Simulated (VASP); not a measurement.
# SiGe3Pt: single point with PBE

SiGe3Pt:

```
Si Ge Pt
1.0
     4.13699    0.00000    0.00000
     0.00000    5.88565    0.00000
     0.00000    0.00000    4.58735
Si Ge Pt
1 3 1
Direct
  0.00000 0.00000 0.69449
  0.50000 0.74486 0.19466
  0.50000 0.25514 0.19466
  0.50000 0.50000 0.69456
  0.00000 0.00000 0.19452
```

The cell was generated, and may not be a known phase.

* Program: VASP 6.6.1
* Task: single point
* Functional: PBE
* Potentials or basis: VASP PAW PBE potentials, release 64 (Si, Ge_d, Pt)
* Cutoff: 500 eV
* k mesh: 4 × 3 × 3
* Occupations: gaussian, width 0.2 eV
* Spin: no spin polarisation

```
Pressure               : -0.3 GPa
Largest force          : 0.004 eV/Å
Band gap on the k mesh : zero (bands 28 and 29 overlap by 1.80 eV)
```

Forces on the atoms (eV/Å):
```
Si   0.000  0.000  0.003
Ge   0.000 -0.004 -0.001
Ge   0.000  0.004 -0.001
Ge   0.000  0.000  0.001
Pt   0.000  0.000 -0.002
```

Stress tensor (GPa, compression positive):
```
-0.15  0.00  0.00
 0.00 -0.20  0.00
 0.00  0.00 -0.47
```

Levels at points of the mesh, in eV from the Fermi level:
| k point | band 26 | band 27 | band 28 | band 29 | band 30 | band 31 |
| --- | --- | --- | --- | --- | --- | --- |
| (0.00, 0.00, 0.00) | -1.80 | -0.20 | -0.08 | 1.12 | 1.86 | 2.10 |
| (0.50, 0.00, 0.00) | -2.13 | -1.91 | -0.78 | -0.52 | 1.07 | 1.19 |

It took 48 s on 1 thread of Intel(R) Xeon(R) Processor (Emerald Rapids), with other jobs on the host, peak memory 0.24 GiB.

Caveat: the k points lie up to 0.46 Å⁻¹ apart, too coarse for converged energies and pressures of a metal; spin-orbit coupling is left out, which moves the levels of the heavy elements.
